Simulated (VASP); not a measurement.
# AlAs in VASP: further runs

Runs on AlAs. Level: PBE+D3(BJ). Tasks: single point.

Program: VASP 6.6.1. These are calculated values, not measurements. Logs are shortened: lines on timing, memory, paths and dates and some standing lists are left out, and cuts for length are marked.

**1. The cell of the first run**

The cell holds a slab with vacuum, 4 atoms: a = 4.038 Å, b = 4.038 Å, c = 18.417 Å, α = 90.00°, β = 90.00°, γ = 120.00°.

**2. Single point, PBE+D3(BJ) (layers slid over each other)**

INCAR reads:

```
PREC = Accurate
ENCUT = 400
EDIFF = 1E-6
ISMEAR = 0
SIGMA = 0.05
LREAL = F
LASPH = T
NELM = 120
ALGO = Normal
ISIF = 2
LWAVE = F
LCHARG = F
LDIPOL = T
IDIPOL = 3
DIPOL = 0.5 0.5 0.382
GGA = PE
IVDW = 12
NBANDS = 16
GGA_COMPAT = F
NELMDL = -8
```

KPOINTS reads:

```
regular mesh
0
Gamma
  9 9 1
```

POSCAR reads:

```
AlAs
1.0
    4.0381638297      0.0000000000      0.0000000000
   -2.0190819148      3.4971524611      0.0000000000
    0.0000000000      0.0000000000     18.4172773816
Al As
2 2
Direct
    0.3333333333      0.6666666667      0.2692384215
    1.0000000000      1.0000000000      0.5205588852
    0.6666666667      0.3333333333      0.2443357890
    0.6666666667      1.3333333333      0.4956562526
```

Potentials or basis: VASP PAW PBE potentials, release 64 (Al, As).

Command:

```bash
$ cat potpaw_PBE.64/Al/POTCAR potpaw_PBE.64/As/POTCAR > POTCAR
$ mpirun -np 1 vasp_std > vasp.out
```

OUTCAR:

```text
PREC = Accurate
   ENCUT = 400
   EDIFF = 1E-6
   ISMEAR = 0
   LREAL = F
   LASPH = T
   NELM = 120
   ISIF = 2
   GGA = PE
   IVDW = 12
   NELMDL = -8
 IVDW          = 12

 ion  position               nearest neighbor table
   1  0.333  0.667  0.269-   3 2.38   3 2.38   3 2.38
   2  0.000  0.000  0.521-   4 2.38   4 2.38   4 2.38
   3  0.667  0.333  0.244-   1 2.38   1 2.38   1 2.38
   4  0.667  0.333  0.496-   2 2.38   2 2.38   2 2.38

  LATTYP: Found a hexagonal cell.
 ALAT       =     4.0381638297
 C/A-ratio  =     4.5608049000

  Lattice vectors:

 A1 = (   4.0381638297,   0.0000000000,   0.0000000000)
 A2 = (  -2.0190819148,   3.4971524611,   0.0000000000)
 A3 = (   0.0000000000,   0.0000000000,  18.4172773816)

Analysis of symmetry for initial positions (statically):
=====================================================================
 Subroutine PRICEL returns:
 Original cell was already a primitive cell.

 Routine SETGRP: Setting up the symmetry group for a
 hexagonal supercell.

 Subroutine GETGRP returns: Found  6 space group operations
 (whereof  6 operations were pure point group operations)
 out of a pool of 24 trial point group operations.

The static configuration has the point symmetry C_3v.

Analysis of symmetry for dynamics (positions and initial velocities):
=====================================================================
 Subroutine PRICEL returns:
 Original cell was already a primitive cell.

 Routine SETGRP: Setting up the symmetry group for a
 hexagonal supercell.

 Subroutine GETGRP returns: Found  6 space group operations
 (whereof  6 operations were pure point group operations)
 out of a pool of 24 trial point group operations.

The dynamic configuration has the point symmetry C_3v.

 Subroutine INISYM returns: Found  6 space group operations
 (whereof  6 operations are pure point group operations),
 and found     1 'primitive' translations

----------------------------------------------------------------------------------------

                                     Primitive cell

  volume of cell :     260.0902

  direct lattice vectors                    reciprocal lattice vectors
     4.038163830  0.000000000  0.000000000     0.247637303  0.142973464  0.000000000
    -2.019081915  3.497152461  0.000000000     0.000000000  0.285946927  0.000000000
     0.000000000  0.000000000 18.417277382     0.000000000  0.000000000  0.054296842

  length of vectors
     4.038163830  4.038163830 18.417277382     0.285946927  0.285946927  0.054296842

  position of ions in fractional coordinates (direct lattice)
     0.333333333  0.666666667  0.269238421
     0.000000000  0.000000000  0.520558885
     0.666666667  0.333333333  0.244335789
     0.666666667  0.333333333  0.495656253

  ion indices of the primitive-cell ions
   primitive index   ion index
                 1           1
                 2           2
                 3           3
                 4           4

----------------------------------------------------------------------------------------

 KPOINTS: regular mesh

Automatic generation of k-mesh.
 Grid dimensions read from file:
 generate k-points for:    9    9    1

 Generating k-lattice:

  Cartesian coordinates                     Fractional coordinates (reciprocal lattice)
     0.027515256  0.015885940  0.000000000     0.111111111  0.000000000  0.000000000
     0.000000000  0.031771881  0.000000000     0.000000000  0.111111111  0.000000000
     0.000000000  0.000000000  0.054296842     0.000000000  0.000000000  1.000000000

  Length of vectors
     0.031771881  0.031771881  0.054296842

  Shift w.r.t. Gamma in fractional coordinates (k-lattice)
     0.000000000  0.000000000  0.000000000

 Subroutine IBZKPT returns following result:
 ===========================================

 Found     12 irreducible k-points:

 Following reciprocal coordinates:
            Coordinates               Weight
  0.000000  0.000000  0.000000      1.000000
  0.111111  0.000000  0.000000      6.000000
  0.222222  0.000000  0.000000      6.000000
  0.333333 -0.000000  0.000000      6.000000
  0.444444  0.000000  0.000000      6.000000
  0.111111  0.111111  0.000000      6.000000
  0.222222  0.111111  0.000000     12.000000
  0.333333  0.111111  0.000000     12.000000
  0.444444  0.111111  0.000000      6.000000
  0.222222  0.222222  0.000000      6.000000
  0.333333  0.222222  0.000000     12.000000
  0.333333  0.333333  0.000000      2.000000
   k-points           NKPTS =     12   k-points in BZ     NKDIM =     12   number of bands    NBANDS=     16
   number of dos      NEDOS =    301   number of ions     NIONS =      4
   total plane-waves  NPLWV =  94080
   dimension x,y,z NGX =    28 NGY =   28 NGZ =  120
   dimension x,y,z NGXF=    56 NGYF=   56 NGZF=  240
   ions per type =               2   2
   NGX,Y,Z   is equivalent  to a cutoff of  11.53, 11.53, 10.83 a.u.
   NGXF,Y,Z  is equivalent  to a cutoff of  23.05, 23.05, 21.66 a.u.
 SYSTEM =  unknown system
   PREC   = accura    normal or accurate (medium, high low for compatibility)
   ISTART =      0    job   : 0-new  1-cont  2-samecut
   ICHARG =      2    charge: 1-file 2-atom 10-const
   ISPIN  =      1    spin polarized calculation?
   LNONCOLLINEAR =      F non collinear calculations
   LSORBIT =      F    spin-orbit coupling
   LASPH  =      T    aspherical Exc in radial PAW
   ENCUT  =  400.0 eV  29.40 Ry    5.42 a.u.   6.59  6.59 30.03*2*pi/ulx,y,z
   NELM   =    120;   NELMIN=  2; NELMDL= -8     # of ELM steps
   EDIFF  = 0.1E-05   stopping-criterion for ELM
   LREAL  =      F    real-space projection
   EDIFFG = 0.1E-04   stopping-criterion for IOM
   NSW    =      0    number of steps for IOM
   IBRION =     -1    ionic relax: 0-MD 1-quasi-New 2-CG
   NFREE  =      0    steps in history (QN), initial steepest desc. (CG)
   ISIF   =      2    stress and relaxation
   ISYM   =      2    0-nonsym 1-usesym 2-fastsym
   POTIM  = 0.5000    time-step for ionic-motion
   TEBEG  =    0.0;   TEEND  =   0.0 temperature during run
   PSTRESS=    0.0 pullay stress
   NELECT =      16.0000    total number of electrons
   NUPDOWN=      -1.0000    fix difference up-down
   EMIN   =  10.00;   EMAX   =-10.00  energy-range for DOS
   EFERMI =   0.00;   METHOD = LEGACY
   ISMEAR =     0;   SIGMA  =   0.05  broadening in eV -4-tet -1-fermi 0-gaus
   EFERMI_NEDOS =   21; number of points for ismear=-14 and -15
   IALGO  =     38    algorithm
   IMIX   =      4    mixing-type and parameters
     AMIX     =   0.40;   BMIX     =  1.00
     AMIX_MAG =   1.60;   BMIX_MAG =  1.00
  volume/ion in A,a.u.               =      65.02       438.79
  Fermi-wavevector in a.u.,A,eV,Ry     =   0.646259  1.221253  5.682489  0.417651
  Thomas-Fermi vector in A             =   1.714184
   LORBIT       =      0    0 simple, 1 ext, 2 COOP (PROOUT), +10 PAW based schemes
   GGA     = PE    functional components
   LHFCALC =     F    Hartree Fock is set to
   AEXX    =    0.0000 exact exchange contribution
   IVDW    =    12    specifies the selected vdW correction
   LEPSILON=     F    determine dielectric tensor
   LRPA    =     F    only Hartree local field effects (RPA)
 non-spin polarized calculation
 Gauss-broadening in eV      SIGMA  =   0.05
  energy-cutoff  :      400.00
  volume of cell :      260.09
 maximum number of plane-waves:      4789
 NGX is ok and might be reduce to    28
   NGX = 13   NGY = 13   NGZ = 61

 number of electron      16.0000000 magnetization

 dipolmoment           0.000000      0.000000     -0.119948 electrons x Angstroem

 Free energy of the ion-electron system (eV)
  ---------------------------------------------------
  ext. energy  EPLUGINS =         0.00000000
  ---------------------------------------------------
  free energy    TOTEN  =       -16.74832929 eV

  energy without entropy =      -16.74832929  energy(sigma->0) =      -16.74832929

 E-fermi :  -1.3889     XC(G=0):  -4.1435

 val. band max:       -1.6265632290   @ k =   0.3333   0.3333   0.0000
 cond. band min:      -0.6671383009   @ k =   0.0000   0.0000   0.0000
 fundamental gap:      0.9594249281
 Fermi energy:        -1.3888787246

 k-point     1 :       0.0000    0.0000    0.0000
  band No.  band energies     occupation
      1     -13.3290      2.00000
      2     -12.5805      2.00000
      3      -4.6518      2.00000
      4      -3.6505      2.00000
      5      -2.9808      2.00000
      6      -2.9808      2.00000
[... 8 lines left out ...]
     15       3.0687      0.00000
     16       3.0964      0.00000

 k-point     2 :       0.1111    0.0000    0.0000
  band No.  band energies     occupation
      1     -13.2297      2.00000
      2     -12.4813      2.00000
      3      -4.5986      2.00000
      4      -3.9414      2.00000
      5      -3.5343      2.00000
      6      -3.1533      2.00000
[... 8 lines left out ...]
     15       3.0336      0.00000
     16       3.1925      0.00000

 k-point     3 :       0.2222    0.0000    0.0000
  band No.  band energies     occupation
      1     -12.9513      2.00000
      2     -12.2031      2.00000
      3      -5.4789      2.00000
      4      -4.7558      2.00000
      5      -4.0138      2.00000
      6      -3.5211      2.00000
[... 8 lines left out ...]
     15       3.7072      0.00000
     16       3.8564      0.00000
[... 134 lines left out ...]
 k-point    11 :       0.3333    0.2222    0.0000
  band No.  band energies     occupation
      1     -12.1192      2.00000
      2     -11.3718      2.00000
      3      -7.3484      2.00000
      4      -6.6044      2.00000
      5      -5.2865      2.00000
      6      -4.5382      2.00000
[... 8 lines left out ...]
     15       4.2409      0.00000
     16       4.8618      0.00000

 k-point    12 :       0.3333    0.3333    0.0000
  band No.  band energies     occupation
      1     -12.0256      2.00000
      2     -11.2783      2.00000
      3      -7.3736      2.00000
      4      -6.6336      2.00000
      5      -5.6651      2.00000
      6      -4.9183      2.00000
[... 8 lines left out ...]
     15       4.6167      0.00000
     16       4.9035      0.00000

------------------------ aborting loop because EDIFF is reached ----------------------------------------

 vacuum level on the upper side and lower side of the slab       (xc-potential included)        -0.768         0.721

 Edisp (eV)   -0.66724

 E8    (eV) :    -0.2979

  FORCE on cell =-STRESS in cart. coord.  units (eV):
  Direction    XX          YY          ZZ          XY          YZ          ZX
  --------------------------------------------------------------------------------------
  -------------------------------------------------------------------------------------
  Total      -0.01425    -0.01425    -0.25293    -0.00000     0.00000    -0.00000
  in kB      -0.08780    -0.08780    -1.55808    -0.00000     0.00000    -0.00000
  external pressure =       -0.58 kB  Pullay stress =        0.00 kB

 VOLUME and BASIS-vectors are now :
 -----------------------------------------------------------------------------
  energy-cutoff  :      400.00
  volume of cell :      260.09
      direct lattice vectors                 reciprocal lattice vectors
     4.038163830  0.000000000  0.000000000     0.247637303  0.142973464  0.000000000
    -2.019081915  3.497152461  0.000000000     0.000000000  0.285946927  0.000000000
     0.000000000  0.000000000 18.417277382     0.000000000  0.000000000  0.054296842

 POSITION                                       TOTAL-FORCE (eV/Angst)
 -----------------------------------------------------------------------------------
     -0.00000      2.33143      4.95864         0.000000      0.000000      0.054054
      0.00000      0.00000      9.58728         0.000000     -0.000000      0.009302
      2.01908      1.16572      4.50000         0.000000      0.000000      0.002608
      2.01908      1.16572      9.12864        -0.000000     -0.000000     -0.065964
 -----------------------------------------------------------------------------------
    total drift:                               -0.000000     -0.000000      0.000032

  FREE ENERGIE OF THE ION-ELECTRON SYSTEM (eV)
  ---------------------------------------------------
  free  energy   TOTEN  =       -17.4155723826 eV

  energy  without entropy=      -17.4155723826  energy(sigma->0) =      -17.41557238

 vacuum level on the upper side and lower side of the slab         2.313         3.889
```

It took 62 s on 1 thread of Intel Xeon 8481C, shared host; peak memory 0.29 GiB.

Results:

- Free energy: -17.4156 eV
- Largest force: 0.066 eV/Å
- Band gap on the k mesh: 0.96 eV (least direct gap 1.31 eV)
- Dispersion energy per atom: -0.167 eV

Forces in eV/Å, atoms in the order of the input:
```
Al   0.000  0.000  0.054
Al   0.000  0.000  0.009
As   0.000  0.000  0.003
As   0.000  0.000 -0.066
```

Levels at points of the mesh, in eV from the valence-band top:
| k point | band 4 | band 5 | band 6 | band 7 | band 8 | band 9 | band 10 | band 11 | band 12 | band 13 |
| --- | --- | --- | --- | --- | --- | --- | --- | --- | --- | --- |
| (0.00, 0.00, 0.00) | -2.02 | -1.35 | -1.35 | -0.61 | -0.61 | 0.96 | 1.81 | 2.93 | 3.95 | 3.95 |

Caveat: the cell differs from its parent crystal (layers slid over each other).

**3. Single point, PBE+D3(BJ) (layers slid over each other)**

INCAR reads:

```
PREC     = Accurate       # precision mode
ENCUT    = 400            # plane-wave cutoff, eV
EDIFF    = 1E-6           # SCF threshold, eV
ISMEAR   = 0              # smearing method
SIGMA    = 0.05           # smearing width, eV
LREAL    = False          # projectors in reciprocal space
LASPH    = True           # aspherical terms in the spheres
NELM     = 120            # most SCF steps
ALGO     = Normal         # electronic algorithm
ISIF     = 2              # what is computed and relaxed
LWAVE    = False          # write WAVECAR
LCHARG   = False          # write CHGCAR
LDIPOL   = True         
IDIPOL   = 3            
DIPOL    = 0.5 0.5 0.382
GGA      = PE             # functional
IVDW     = 12             # dispersion correction
NBANDS   = 16             # bands
GGA_COMPAT= False        
NELMDL   = -8
```

KPOINTS is that of step 2.

POSCAR reads:

```
AlAs
1.0
    4.0381638297      0.0000000000      0.0000000000
   -2.0190819148      3.4971524611      0.0000000000
    0.0000000000      0.0000000000     18.4172773816
Al As
2 2
Direct
    0.3333333333      0.6666666667      0.2692384215
    1.3333333333      0.6666666667      0.5205588852
    0.6666666667      0.3333333333      0.2443357890
    1.0000000000      1.0000000000      0.4956562526
```

Potentials or basis: VASP PAW PBE potentials, release 64 (Al, As).

Command:

```bash
$ cat potpaw_PBE.64/Al/POTCAR potpaw_PBE.64/As/POTCAR > POTCAR
$ mpirun -np 1 vasp_std > vasp.out
```

OUTCAR:

```text
PREC = Accurate
   ENCUT = 400
   EDIFF = 1E-6
   ISMEAR = 0
   LREAL = False
   LASPH = True
   NELM = 120
   ISIF = 2
   GGA = PE
   IVDW = 12
   NELMDL = -8
 IVDW          = 12

 ion  position               nearest neighbor table
   1  0.333  0.667  0.269-   3 2.38   3 2.38   3 2.38
   2  0.333  0.667  0.521-   4 2.38   4 2.38   4 2.38
   3  0.667  0.333  0.244-   1 2.38   1 2.38   1 2.38
   4  0.000  0.000  0.496-   2 2.38   2 2.38   2 2.38

  LATTYP: Found a hexagonal cell.
 ALAT       =     4.0381638297
 C/A-ratio  =     4.5608049000

  Lattice vectors:

[... 418 lines left out ...]
  -------------------------------------------------------------------------------------
  Total       0.01854     0.01854    -0.56239     0.00000     0.00000    -0.00000
  in kB       0.11419     0.11419    -3.46435     0.00000     0.00000    -0.00000
  external pressure =       -1.08 kB  Pullay stress =        0.00 kB

 VOLUME and BASIS-vectors are now :
 -----------------------------------------------------------------------------
  energy-cutoff  :      400.00
  volume of cell :      260.09
      direct lattice vectors                 reciprocal lattice vectors
     4.038163830  0.000000000  0.000000000     0.247637303  0.142973464  0.000000000
    -2.019081915  3.497152461  0.000000000     0.000000000  0.285946927  0.000000000
     0.000000000  0.000000000 18.417277382     0.000000000  0.000000000  0.054296842

 POSITION                                       TOTAL-FORCE (eV/Angst)
 -----------------------------------------------------------------------------------
     -0.00000      2.33143      4.95864         0.000000     -0.000000      0.091448
     -0.00000      2.33143      9.58728         0.000000     -0.000000     -0.026589
      2.01908      1.16572      4.50000         0.000000     -0.000000      0.032180
      0.00000      0.00000      9.12864        -0.000000      0.000000     -0.097038
 -----------------------------------------------------------------------------------
    total drift:                               -0.000000     -0.000000      0.000052

  FREE ENERGIE OF THE ION-ELECTRON SYSTEM (eV)
  ---------------------------------------------------
  free  energy   TOTEN  =       -17.4431235542 eV

  energy  without entropy=      -17.4431235542  energy(sigma->0) =      -17.44312355

 vacuum level on the upper side and lower side of the slab         2.294         3.896
```

Run time: 67 s. Hardware: 1 thread of Intel Xeon 8481C, shared host; peak memory 0.3 GiB.

What came out:

```yaml
Free_energy: -17.4431 eV
Largest_force: 0.097 eV/Å
Band_gap_on_the_k_mesh: 1.00 eV (least direct gap 1.22 eV)
Dispersion_energy_per_atom: -0.167 eV
```

Forces on the atoms (eV/Å):
```
Al   0.000  0.000  0.091
Al   0.000  0.000 -0.027
As   0.000  0.000  0.032
As   0.000  0.000 -0.097
```

Caveat: the cell differs from its parent crystal (layers slid over each other).
